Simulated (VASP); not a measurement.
# MgS (Imm2) in VASP: single point with PBEsol

Aim: the single point of MgS with PBEsol.

Everything below comes from runs of VASP 6.6.1. Logs are shortened: lines on timing, memory, paths and dates and some standing lists are left out, and cuts for length are marked.

### Step 1. The cell of the first run

The structure is orthorhombic, space group Imm2 (No. 44). The conventional cell has a = 3.963 Å, b = 4.029 Å, c = 5.605 Å, α = 90.00°, β = 90.00°, γ = 90.00°. Within 3.2 Å of Mg (site symmetry mm2) lie 4 S at 2.44 Å. S (site symmetry mm2) has 4 Mg at 2.44 Å within 3.2 Å.

### Step 2. Single point, PBEsol

INCAR reads:

```
SYSTEM = MgS
  PREC = Accurate
  ENCUT = 600
  EDIFF = 1E-6
  ISMEAR = 0
  SIGMA = 0.02
  LREAL = .FALSE.
  LASPH = .TRUE.
  NELM = 120
  ALGO = Normal
  ISIF = 2
  LWAVE = .FALSE.
  LCHARG = .FALSE.
  GGA = PS
  NBANDS = 16
  GGA_COMPAT = .FALSE.
```

KPOINTS reads:

```
regular mesh
0
G
  6 4 6
  0 0 0
```

POSCAR reads:

```
MgS
1.0
    3.9631864942      0.0000000000      0.0000000000
    0.0000000000      5.6047920903      0.0000000000
    0.0000000000      0.0000000000      4.0285557205
Mg S
2 2
Direct
    0.0000000000      0.0016599027      0.0000000000
    0.5000000000      0.5016599027      0.5000000000
    0.0000000000      0.2483400973      0.5000000000
    0.5000000000      0.7483400973      0.0000000000
```

Potentials or basis: VASP PAW PBE potentials, release 64 (Mg, S).

The run is started by

```
cat potpaw_PBE.64/Mg/POTCAR potpaw_PBE.64/S/POTCAR > POTCAR
mpirun -np 1 vasp_std > vasp.out
```

OUTCAR:

```text
SYSTEM = MgS
   PREC = Accurate
   ENCUT = 600
   EDIFF = 1E-6
   ISMEAR = 0
   LREAL = .FALSE.
   LASPH = .TRUE.
   NELM = 120
   ISIF = 2
   GGA = PS

 ion  position               nearest neighbor table
   1  0.000  0.002  0.000-   4 2.44   4 2.44   3 2.44   3 2.44
   2  0.500  0.502  0.500-   3 2.44   3 2.44   4 2.44   4 2.44
   3  0.000  0.248  0.500-   2 2.44   2 2.44   1 2.44   1 2.44
   4  0.500  0.748  0.000-   1 2.44   1 2.44   2 2.44   2 2.44

  LATTYP: Found a simple orthorhombic cell.
 ALAT       =     3.9631864942
 B/A-ratio  =     1.0164941081
 C/A-ratio  =     1.4142135624

  Lattice vectors:

 A1 = (  -3.9631864942,   0.0000000000,   0.0000000000)
 A2 = (   0.0000000000,   0.0000000000,   4.0285557205)
 A3 = (   0.0000000000,   5.6047920903,   0.0000000000)

Analysis of symmetry for initial positions (statically):
=====================================================================
 Subroutine PRICEL returns following result:

  LATTYP: Found a body centered orthorhombic cell.
 ALAT       =     3.9631864942
 B/A-ratio  =     1.0164941081
 C/A-ratio  =     1.4142135624

  Lattice vectors:

 A1 = (   1.9815932471,   2.8023960452,   2.0142778602)
 A2 = (  -1.9815932471,   2.8023960451,  -2.0142778602)
 A3 = (  -1.9815932471,  -2.8023960452,   2.0142778602)

   2 primitive cells build up your supercell.

 Routine SETGRP: Setting up the symmetry group for a
 simple orthorhombic supercell.

 Subroutine GETGRP returns: Found  4 space group operations
 (whereof  4 operations were pure point group operations)
 out of a pool of  8 trial point group operations.

The static configuration has the point symmetry C_2v.

Analysis of symmetry for dynamics (positions and initial velocities):
=====================================================================
 Subroutine PRICEL returns following result:

  LATTYP: Found a body centered orthorhombic cell.
 ALAT       =     3.9631864942
 B/A-ratio  =     1.0164941081
 C/A-ratio  =     1.4142135624

  Lattice vectors:

 A1 = (   1.9815932471,   2.8023960452,   2.0142778602)
 A2 = (  -1.9815932471,   2.8023960451,  -2.0142778602)
 A3 = (  -1.9815932471,  -2.8023960452,   2.0142778602)

   2 primitive cells build up your supercell.

 Routine SETGRP: Setting up the symmetry group for a
 simple orthorhombic supercell.

 Subroutine GETGRP returns: Found  4 space group operations
 (whereof  4 operations were pure point group operations)
 out of a pool of  8 trial point group operations.

The dynamic configuration has the point symmetry C_2v.

 Subroutine INISYM returns: Found  4 space group operations
 (whereof  4 operations are pure point group operations),
 and found     2 'primitive' translations

----------------------------------------------------------------------------------------

                                     Primitive cell

  volume of cell :      44.7428

  direct lattice vectors                    reciprocal lattice vectors
     1.981593247  2.802396045  2.014277860    -0.000000000  0.178418750  0.248227918
    -1.981593247  2.802396045 -2.014277860    -0.252322216  0.178418750 -0.000000000
    -1.981593247 -2.802396045  2.014277860    -0.252322216 -0.000000000  0.248227918

  length of vectors
     3.979629466  3.979629466  3.979629466     0.305696500  0.309030340  0.353954235

  position of ions in fractional coordinates (direct lattice)
     0.001659903  0.001659903  1.000000000
     0.748340097  0.248340097  0.500000000

  ion indices of the primitive-cell ions
   primitive index   ion index
                 1           1
                 2           3

----------------------------------------------------------------------------------------

 KPOINTS: regular mesh

Automatic generation of k-mesh.
 Grid dimensions read from file:
 generate k-points for:    6    4    6

 Generating k-lattice:

  Cartesian coordinates                     Fractional coordinates (reciprocal lattice)
     0.042053703  0.000000000  0.000000000     0.166666667  0.000000000  0.000000000
     0.000000000  0.044604688  0.000000000     0.000000000  0.250000000  0.000000000
     0.000000000  0.000000000  0.041371320     0.000000000  0.000000000  0.166666667

  Length of vectors
     0.042053703  0.044604688  0.041371320

  Shift w.r.t. Gamma in fractional coordinates (k-lattice)
     0.000000000  0.000000000  0.000000000

 Subroutine IBZKPT returns following result:
 ===========================================

 Found     48 irreducible k-points:

 Following reciprocal coordinates:
            Coordinates               Weight
  0.000000  0.000000  0.000000      1.000000
  0.166667  0.000000  0.000000      2.000000
  0.333333  0.000000  0.000000      2.000000
  0.500000  0.000000  0.000000      1.000000
  0.000000  0.250000  0.000000      2.000000
  0.166667  0.250000  0.000000      4.000000
[... 16 lines left out ...]
  0.333333  0.500000  0.166667      4.000000
  0.500000  0.500000  0.166667      2.000000
 [... further k-points ...]
   k-points           NKPTS =     48   k-points in BZ     NKDIM =     48   number of bands    NBANDS=     16
   number of dos      NEDOS =    301   number of ions     NIONS =      4
   total plane-waves  NPLWV =  49152
   dimension x,y,z NGX =    32 NGY =   48 NGZ =   32
   dimension x,y,z NGXF=    64 NGYF=   96 NGZF=   64
   ions per type =               2   2
   NGX,Y,Z   is equivalent  to a cutoff of  13.42, 14.24, 13.21 a.u.
   NGXF,Y,Z  is equivalent  to a cutoff of  26.85, 28.47, 26.41 a.u.
 SYSTEM =  MgS
   PREC   = accura    normal or accurate (medium, high low for compatibility)
   ISTART =      0    job   : 0-new  1-cont  2-samecut
   ICHARG =      2    charge: 1-file 2-atom 10-const
   ISPIN  =      1    spin polarized calculation?
   LNONCOLLINEAR =      F non collinear calculations
   LSORBIT =      F    spin-orbit coupling
   LASPH  =      T    aspherical Exc in radial PAW
   ENCUT  =  600.0 eV  44.10 Ry    6.64 a.u.   7.92 11.19  8.05*2*pi/ulx,y,z
   NELM   =    120;   NELMIN=  2; NELMDL= -5     # of ELM steps
   EDIFF  = 0.1E-05   stopping-criterion for ELM
   LREAL  =      F    real-space projection
   EDIFFG = 0.1E-04   stopping-criterion for IOM
   NSW    =      0    number of steps for IOM
   IBRION =     -1    ionic relax: 0-MD 1-quasi-New 2-CG
   NFREE  =      0    steps in history (QN), initial steepest desc. (CG)
   ISIF   =      2    stress and relaxation
   ISYM   =      2    0-nonsym 1-usesym 2-fastsym
   POTIM  = 0.5000    time-step for ionic-motion
   TEBEG  =    0.0;   TEEND  =   0.0 temperature during run
   PSTRESS=    0.0 pullay stress
   NELECT =      16.0000    total number of electrons
   NUPDOWN=      -1.0000    fix difference up-down
   EMIN   =  10.00;   EMAX   =-10.00  energy-range for DOS
   EFERMI =   0.00;   METHOD = LEGACY
   ISMEAR =     0;   SIGMA  =   0.02  broadening in eV -4-tet -1-fermi 0-gaus
   EFERMI_NEDOS =   21; number of points for ismear=-14 and -15
   IALGO  =     38    algorithm
   IMIX   =      4    mixing-type and parameters
     AMIX     =   0.40;   BMIX     =  1.00
     AMIX_MAG =   1.60;   BMIX_MAG =  1.00
  volume/ion in A,a.u.               =      22.37       150.97
  Fermi-wavevector in a.u.,A,eV,Ry     =   0.922282  1.742860 11.573169  0.850604
  Thomas-Fermi vector in A             =   2.047792
   LORBIT       =      0    0 simple, 1 ext, 2 COOP (PROOUT), +10 PAW based schemes
   GGA     = PS    functional components
   LHFCALC =     F    Hartree Fock is set to
   AEXX    =    0.0000 exact exchange contribution
   IVDW    =     0    specifies the selected vdW correction
   LEPSILON=     F    determine dielectric tensor
   LRPA    =     F    only Hartree local field effects (RPA)
 non-spin polarized calculation
 Gauss-broadening in eV      SIGMA  =   0.02
  energy-cutoff  :      600.00
  volume of cell :       89.49
 maximum number of plane-waves:      3020
 NGX is ok and might be reduce to    32

 number of electron      16.0000001 magnetization

 Free energy of the ion-electron system (eV)
  ---------------------------------------------------
  ext. energy  EPLUGINS =         0.00000000
  ---------------------------------------------------
  free energy    TOTEN  =       -17.83254364 eV

  energy without entropy =      -17.83254364  energy(sigma->0) =      -17.83254364

 E-fermi :   1.2165     XC(G=0):  -8.6312

 val. band max:        1.1331174775   @ k =   0.0000   0.0000   0.0000
 cond. band min:       4.4511150627   @ k =   0.0000   0.0000   0.0000
 fundamental gap:      3.3179975852
 Fermi energy:         1.2165468452

 k-point     1 :       0.0000    0.0000    0.0000
  band No.  band energies     occupation
      1     -10.2262      2.00000
      2      -9.2714      2.00000
      3      -1.7763      2.00000
      4      -0.0734      2.00000
      5       0.0714      2.00000
      6       1.0350      2.00000
[... 8 lines left out ...]
     15      11.8359      0.00000
     16      11.9713      0.00000

 k-point     2 :       0.1667    0.0000    0.0000
  band No.  band energies     occupation
      1     -10.1164      2.00000
      2      -9.2698      2.00000
      3      -1.6100      2.00000
      4      -0.4556      2.00000
      5       0.0357      2.00000
      6       0.3666      2.00000
[... 8 lines left out ...]
     15      10.8999      0.00000
     16      11.3956      0.00000

 k-point     3 :       0.3333    0.0000    0.0000
  band No.  band energies     occupation
      1      -9.8349      2.00000
      2      -9.3209      2.00000
      3      -1.3560      2.00000
      4      -0.9528      2.00000
      5      -0.7638      2.00000
      6       0.3218      2.00000
[... 8 lines left out ...]
     15      10.0413      0.00000
     16      10.1875      0.00000
[... 362 lines left out ...]
 k-point    23 :       0.3333    0.5000    0.1667
  band No.  band energies     occupation
      1      -9.5190      2.00000
      2      -9.5190      2.00000
      3      -1.6632      2.00000
      4      -1.6632      2.00000
      5      -0.0389      2.00000
      6      -0.0389      2.00000
[... 8 lines left out ...]
     15       9.5542      0.00000
     16       9.5542      0.00000

 k-point    24 :       0.5000    0.5000    0.1667
  band No.  band energies     occupation
      1      -9.4447      2.00000
      2      -9.4447      2.00000
      3      -1.9624      2.00000
      4      -1.9624      2.00000
      5       0.1620      2.00000
      6       0.1620      2.00000
[... 8 lines left out ...]
     15      10.0123      0.00000
     16      10.0123      0.00000

 [... further k-points ...]

------------------------ aborting loop because EDIFF is reached ----------------------------------------

  FORCE on cell =-STRESS in cart. coord.  units (eV):
  Direction    XX          YY          ZZ          XY          YZ          ZX
  --------------------------------------------------------------------------------------
  -------------------------------------------------------------------------------------
  Total        0.4711804      0.2933101     -0.0314631      0.0000000      0.0000000      0.0000000
  in kB        8.4361521      5.2515109     -0.5633249      0.0000000      0.0000000      0.0000000
  external PRESSURE =       4.3747793 kB  Pullay stress =       0.0000000 kB

 VOLUME and BASIS-vectors are now :
 -----------------------------------------------------------------------------
  energy-cutoff  :      600.00
  volume of cell :       89.49
      direct lattice vectors                 reciprocal lattice vectors
     3.963186494  0.000000000  0.000000000     0.252322216  0.000000000  0.000000000
     0.000000000  5.604792090  0.000000000     0.000000000  0.178418750  0.000000000
     0.000000000  0.000000000  4.028555720     0.000000000  0.000000000  0.248227918

 POSITION                                       TOTAL-FORCE (eV/Angst)
 -----------------------------------------------------------------------------------
      0.00000      0.00930      0.00000         0.000000     -0.000223     -0.000000
      1.98159      2.81170      2.01428         0.000000     -0.000223     -0.000000
      0.00000      1.39189      2.01428        -0.000000      0.000223      0.000000
      1.98159      4.19429      0.00000        -0.000000      0.000223      0.000000
 -----------------------------------------------------------------------------------
    total drift:                                0.000000      0.000541      0.000000

  FREE ENERGIE OF THE ION-ELECTRON SYSTEM (eV)
  ---------------------------------------------------
  free  energy   TOTEN  =       -17.8325436397 eV

  energy  without entropy=      -17.8325436397  energy(sigma->0) =      -17.83254364
```

Wall time 32 s (1 thread of Intel Xeon (Emerald Rapids), shared host); peak memory 0.26 GiB.

What came out:

| Quantity | Value |
| --- | --- |
| Free energy | -17.8325 eV |
| Pressure | 0.4 GPa |
| Band gap on the k mesh | 3.32 eV |

Caveat: the PAW data sets were made with another functional, which shifts forces and pressure a little. A k mesh can miss the band edges.
